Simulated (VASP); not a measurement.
# La36HO54 (a cell with a defect) in VASP: notebook, part 2 of 2

VASP 6.6.1. Earlier steps stand in the parts before.

## 3. Single point, PBE

INCAR reads:

```
PREC     = Accurate       # precision mode
ENCUT    = 520            # plane-wave cutoff, eV
EDIFF    = 1E-6           # SCF threshold, eV
ISMEAR   = -1             # smearing method
SIGMA    = 0.01           # smearing width, eV
LREAL    = Auto         
LASPH    = True           # aspherical terms in the spheres
NELM     = 60             # most SCF steps
ALGO     = Normal         # electronic algorithm
ISIF     = 2              # what is computed and relaxed
LWAVE    = False          # write WAVECAR
LCHARG   = False          # write CHGCAR
GGA      = PE             # functional
NELECT   = 720.0        
NBANDS   = 412            # bands
```

KPOINTS reads:

```
Automatic mesh
0
Gamma
  1 1 1
```

POSCAR reads:

```
La36HO54
1.0
   11.8217180600     -0.0000000900      0.0000000000
   -5.9108589500     10.2379082000      0.0000000000
    0.0000000000      0.0000000000     12.3757188400
La O H
36 54 1
Direct
    0.2231552517      0.1123291006      0.3754012240
    0.1129259897      0.2225610902      0.1242895883
    0.2242344487      0.1112563229      0.8764765215
    0.1133824490      0.2220990817      0.6249146494
    0.2203933469      0.4460037080      0.3752286279
    0.1112972366      0.5582918794      0.1238330492
    0.2194807020      0.4442641925      0.8805451337
    0.1107502127      0.5580295211      0.6239776533
    0.2223963326      0.7782888716      0.3764437493
    0.1109605487      0.8885983184      0.1220686264
    0.2280080434      0.7803258111      0.8747358549
    0.1148139315      0.8897040130      0.6241092820
    0.5571952566      0.1130788661      0.3764573242
    0.4468855283      0.2245202824      0.1220771108
    0.5551644927      0.1074852429      0.8747269666
    0.4457808237      0.2206757470      0.6241008785
    0.5541670805      0.4414999589      0.3740072039
    0.4449498246      0.5567617846      0.1242935477
    0.5551804150      0.4440082838      0.8759853177
    0.4268551086      0.5401106291      0.6273663858
    0.5547918648      0.7807200352      0.3733055073
    0.4456860035      0.8898060875      0.1226315028
    0.5598746744      0.7755850019      0.8760733934
    0.4487734554      0.8867072124      0.6202248208
    0.8894798784      0.1150975431      0.3752304864
    0.7771803518      0.2241758790      0.1238314331
    0.8912258165      0.1160092528      0.8805423863
    0.7774718244      0.2247507035      0.6239836328
    0.8896387011      0.4458387388      0.3762890108
    0.7785208851      0.5569670052      0.1238475938
    0.8895817992      0.4459123867      0.8785724806
    0.7806728256      0.5548166636      0.6276672168
    0.8939840327      0.7813282679      0.3740059111
    0.7787329496      0.8905543879      0.1242839321
    0.8914725662      0.7802986630      0.8759912972
    0.7953710742      0.9086149133      0.6273835969
    0.2241481567      0.1113344638      0.1752694149
    0.1126021702      0.2228892822      0.3213187090
   -0.0003234997     -0.0026680255      0.0010775132
    0.2239753568      0.1115052018      0.6788390322
    0.1135007316      0.2219839215      0.8269046132
    0.0017844015      0.0061733314      0.5042809295
    0.2226738543      0.4459721587      0.1756837747
    0.1107523405      0.5573086707      0.3204339119
    0.0005025665      0.3349862035     -0.0018474078
    0.2142234317      0.4412815520      0.6822062709
    0.1118430278      0.5587309339      0.8256143447
   -0.0004647159      0.3359320999      0.4962231349
    0.2236408006      0.7797881036      0.1773484860
    0.1121369724      0.8909557335      0.3230756170
   -0.0012240930      0.6691783972      0.0025024001
    0.2272196419      0.7804157709      0.6766875612
    0.1128089782      0.8885447918      0.8224312568
    0.0028309233      0.6677688319      0.5010797417
    0.5556880143      0.1118385736      0.1773683637
    0.4445245288      0.2233432841      0.3230912929
    0.3384294904     -0.0029195387     -0.0048697777
    0.5550783572      0.1082678247      0.6766662291
    0.4469417910      0.2226748859      0.8224104904
    0.3343060741      0.0011568799      0.5003953370
    0.5561781958      0.4456138853      0.1785888988
    0.4458563965      0.5571238703      0.3255002034
    0.3381736310      0.3358103006      0.0010561003
    0.5558866370      0.4456325414      0.6754460980
    0.4410780977      0.5543341402      0.8214353551
    0.3292768517      0.3336765639      0.5042981406
    0.5565217324      0.7789717288      0.1799296694
    0.4456053514      0.8898623490      0.3252884178
    0.3393050208      0.6712192468      0.0001588595
    0.5672931007      0.7681902296      0.6530600852
    0.4516003713      0.8838937470      0.8152022626
    0.3243299909      0.6606389603      0.5005445001
    0.8895237046      0.1128253016      0.1756880572
    0.7781678667      0.2247316566      0.3204352855
    0.6642762890     -0.0037801609      0.0001807572
    0.8941912058      0.1212497764      0.6822048165
    0.7767631413      0.2236503810      0.8256069916
    0.6748230602      0.0111161439      0.5004986038
    0.8888877044      0.4465963154      0.1768834626
    0.7771945122      0.5582935457      0.3255348681
    0.6662918598      0.3366944685      0.0025086220
    0.8895420113      0.4459441314      0.6795680403
    0.7783087649      0.5571758370      0.8235374552
    0.6677251908      0.3326604413      0.5010609953
    0.8898697229      0.7793100821      0.1785724149
    0.7783687483      0.8896344734      0.3254790329
    0.6650977689      0.6703567688     -0.0016140477
    0.8898546264      0.7795993014      0.6754674301
    0.7811428800      0.8944014628      0.8214560408
    0.6715604924      0.6639532146      0.4951031192
    0.6385247960      0.6969594685      0.5532146527
```

Potentials or basis: VASP PAW PBE potentials, release 64 (La, O, H).

Command:

```bash
$ cat potpaw_PBE.64/La/POTCAR potpaw_PBE.64/O/POTCAR potpaw_PBE.64/H/POTCAR > POTCAR
$ mpirun -np 1 vasp_gam > vasp.out
```

OUTCAR:

```text
PREC = Accurate
   ENCUT = 520
   EDIFF = 1E-6
   ISMEAR = -1
   LREAL = Auto
   LASPH = True
   NELM = 60
   ISIF = 2
   GGA = PE
   NELECT = 720.0

 ion  position               nearest neighbor table
   1  0.223  0.112  0.375-  56 2.36  50 2.36  38 2.36  37 2.48  60 2.75  66 2.77  42 2.77
   2  0.113  0.223  0.124-  37 2.36  73 2.37  43 2.37  38 2.44  39 2.76  63 2.76  45 2.78
   3  0.224  0.111  0.876-  41 2.35  53 2.38  59 2.38  40 2.45  57 2.76  63 2.77  39 2.77
   4  0.113  0.222  0.625-  46 2.36  76 2.36  40 2.36  41 2.50  66 2.67  42 2.67  48 2.82
   5  0.220  0.446  0.375-  44 2.36  38 2.38  62 2.39  43 2.47  72 2.69  48 2.71  66 2.77
   6  0.111  0.558  0.124-  49 2.36  79 2.37  43 2.38  44 2.43  51 2.74  45 2.77  69 2.79
   7  0.219  0.444  0.881-  41 2.37  47 2.37  65 2.38  46 2.46  45 2.67  69 2.76  63 2.76
   8  0.111  0.558  0.624-  82 2.37  46 2.37  52 2.37  47 2.50  72 2.67  54 2.70  48 2.77
   9  0.222  0.778  0.376-  44 2.37  68 2.37  50 2.38  49 2.46  72 2.72  54 2.73  60 2.75
  10  0.111  0.889  0.122-  49 2.37  85 2.37  37 2.37  50 2.49  51 2.69  39 2.70  57 2.81
  11  0.228  0.780  0.875-  47 2.35  53 2.38  71 2.41  52 2.45  57 2.67  69 2.74
  12  0.115  0.890  0.624-  52 2.36  40 2.37  88 2.39  53 2.45  60 2.72  54 2.74  42 2.78
[... 428 lines left out ...]
      2     -23.9645      2.00000
      3     -23.9521      2.00000
      4     -23.9220      2.00000
      5     -23.9201      2.00000
      6     -23.9137      2.00000
[... 364 lines left out ...]
    371      10.0755      0.00000
    372      10.1720      0.00000
 [bands above 372 left out]

------------------------ aborting loop because EDIFF is reached ----------------------------------------

  FORCE on cell =-STRESS in cart. coord.  units (eV):
  Direction    XX          YY          ZZ          XY          YZ          ZX
  --------------------------------------------------------------------------------------
  -------------------------------------------------------------------------------------
  Total       -9.0929900     -6.1746015     -8.9809916      2.5311950     -0.7884882      1.3463700
  in kB       -9.7264651     -6.6047633     -9.6066642      2.7075340     -0.8434192      1.4401667
  external PRESSURE =      -8.6459642 kB  Pullay stress =       0.0000000 kB

 VOLUME and BASIS-vectors are now :
 -----------------------------------------------------------------------------
  energy-cutoff  :      520.00
  volume of cell :     1497.83
      direct lattice vectors                 reciprocal lattice vectors
    11.821718060 -0.000000090  0.000000000     0.084590074  0.048838101  0.000000000
    -5.910858950 10.237908200  0.000000000     0.000000001  0.097676203  0.000000000
     0.000000000  0.000000000 12.375718840     0.000000000  0.000000000  0.080803387

 POSITION                                       TOTAL-FORCE (eV/Angst)
 -----------------------------------------------------------------------------------
      1.97412      1.15002      4.64586        -0.000225      0.000039     -0.016583
      0.01945      2.27856      1.53817        -0.000846     -0.000052      0.014391
      1.99322      1.13903     10.84703        -0.000844      0.000997     -0.010366
      0.02758      2.27383      7.73377        -0.000798      0.000411      0.015047
     -0.03084      4.56614      4.64372        -0.001131     -0.002066     -0.012044
     -1.98426      5.71574      1.53252        -0.000964     -0.000807      0.012060
[... 83 lines left out ...]
      4.01447      6.79749      6.12726         0.069020     -0.042384     -0.082354
      3.42883      7.13541      6.84643        -0.070020      0.040518      0.086110
 -----------------------------------------------------------------------------------
    total drift:                                0.011222     -0.014687     -0.010138

  FREE ENERGIE OF THE ION-ELECTRON SYSTEM (eV)
  ---------------------------------------------------
  free  energy   TOTEN  =      -763.6862454524 eV

  energy  without entropy=     -763.6862454524  energy(sigma->0) =     -763.68624545
```

OSZICAR:

```text
N       E                     dE             d eps       ncg     rms          rms(c)
DAV:   1     0.161154525666E+05    0.16115E+05   -0.26152E+05   872   0.314E+03
DAV:   2     0.770013505450E+04   -0.84153E+04   -0.79875E+04   984   0.853E+02
DAV:   3     0.296663436648E+04   -0.47335E+04   -0.45910E+04  1136   0.426E+02
[... 15 lines left out ...]
DAV:  19    -0.763686229270E+03   -0.16212E-04   -0.31819E-04  1504   0.542E-02    0.246E-02
DAV:  20    -0.763686237300E+03   -0.80299E-05   -0.13297E-04  1528   0.281E-02    0.126E-02
DAV:  21    -0.763686243080E+03   -0.57797E-05   -0.29328E-05   960   0.147E-02    0.119E-02
DAV:  22    -0.763686245808E+03   -0.27279E-05   -0.15675E-05   936   0.110E-02    0.713E-03
DAV:  23    -0.763686245452E+03    0.35528E-06   -0.59668E-06   752   0.772E-03
   1 F= -.76368625E+03 E0= -.76368625E+03  d E =-.184255E-11
```

stdout:

```text
POSCAR found type information on POSCAR LaO H
 POSCAR found :  3 types and      91 ions
 scaLAPACK will be used
 LDA part: xc-table for (Slater+PW92), standard interpolation
 POSCAR, INCAR and KPOINTS ok, starting setup
 FFT: planning ... GRIDC
 FFT: planning ... GRID_SOFT
 FFT: planning ... GRID
 WAVECAR not read
 entering main loop
 the old and the new charge density differ
 old charge density:   721.00000 new  720.00000
    0.414E+01
```

Wall time 59 min (1 thread of Oxide Virtual Turin-like, shared host); peak memory 1.5 GiB.

Results:

```yaml
Free_energy: -763.6862 eV
Largest_force: 0.118 eV/Å
```

Forces in eV/Å, atoms in the order of the input:
```
La   0.000  0.000 -0.017
La  -0.001  0.000  0.014
La  -0.001  0.001 -0.010
La  -0.001  0.000  0.015
La  -0.001 -0.002 -0.012
La  -0.001 -0.001  0.012
La   0.000 -0.001 -0.016
La   0.002 -0.001  0.014
La   0.001  0.001 -0.012
La  -0.001  0.000  0.016
La  -0.001 -0.001 -0.011
La   0.002 -0.001  0.013
La   0.000 -0.002 -0.013
La   0.000  0.001  0.015
La   0.000  0.002 -0.011
La   0.001 -0.002  0.013
La   0.003  0.002 -0.012
La   0.000  0.000  0.013
La  -0.001 -0.003 -0.009
La  -0.006 -0.011  0.019
La  -0.005  0.003 -0.023
La  -0.002  0.001  0.015
La  -0.003  0.002 -0.002
La  -0.007  0.004  0.011
La   0.001  0.002 -0.012
La   0.000  0.002  0.012
La   0.000  0.002 -0.016
La   0.002 -0.001  0.014
La  -0.002  0.001 -0.012
La   0.001 -0.001  0.012
La   0.001  0.000 -0.014
La   0.005 -0.003  0.010
La  -0.001 -0.004 -0.012
La   0.001  0.000  0.013
La   0.003  0.002 -0.009
La   0.008  0.011  0.018
O   -0.001  0.000 -0.007
O    0.000 -0.001  0.002
O    0.002 -0.003 -0.002
O   -0.001 -0.001 -0.001
O   -0.003  0.001  0.004
O   -0.002  0.001  0.002
O    0.001  0.000 -0.007
O    0.000  0.001  0.002
O    0.000 -0.001 -0.002
O    0.009  0.005 -0.009
O   -0.003 -0.001  0.005
O    0.004 -0.002  0.001
O    0.001  0.001 -0.004
O    0.000  0.004  0.006
O    0.001  0.000 -0.004
O    0.000  0.000 -0.002
O    0.002  0.000  0.002
O    0.005  0.001  0.000
O    0.000 -0.001 -0.003
O   -0.001  0.000  0.007
O   -0.002 -0.002 -0.001
O    0.002 -0.003 -0.004
O    0.005  0.000  0.003
O    0.000 -0.001  0.005
O   -0.001  0.001 -0.002
O    0.001  0.002  0.006
O    0.000  0.000 -0.003
O   -0.002  0.006 -0.008
O   -0.002  0.004  0.002
O    0.002  0.001  0.000
O    0.000  0.002 -0.002
O    0.002  0.000  0.006
O   -0.003  0.001 -0.001
O    0.007 -0.005 -0.010
O    0.001  0.001 -0.002
O   -0.003  0.000 -0.003
O   -0.001 -0.003 -0.007
O   -0.001 -0.001  0.003
O   -0.001 -0.003 -0.002
O    0.000 -0.009 -0.008
O    0.001  0.000  0.007
O   -0.004  0.003 -0.001
O   -0.003  0.005 -0.007
O    0.000  0.002  0.002
O    0.002 -0.002 -0.003
O   -0.002  0.001 -0.003
O   -0.001  0.000  0.006
O    0.000 -0.003  0.003
O   -0.001  0.000 -0.001
O   -0.001  0.003  0.006
O    0.001  0.001  0.004
O   -0.006 -0.003 -0.007
O   -0.001 -0.004  0.005
O    0.069 -0.042 -0.082
H   -0.070  0.041  0.086
```

Levels at points of the mesh, in eV from the Fermi level:
| k point | band 358 | band 359 | band 360 | band 361 | band 362 | band 363 |
| --- | --- | --- | --- | --- | --- | --- |
| (0.00, 0.00, 0.00) | -0.29 | -0.28 | -0.27 | 3.58 | 3.63 | 3.74 |

Caveat: the k points lie up to 0.61 Å⁻¹ apart; the cell carries a net charge on a neutralising background, which shifts energy and pressure; the cell is charged against a uniform background, so pressure and absolute levels hang on convention; spin-orbit coupling is left out, which moves the levels of the heavy elements.
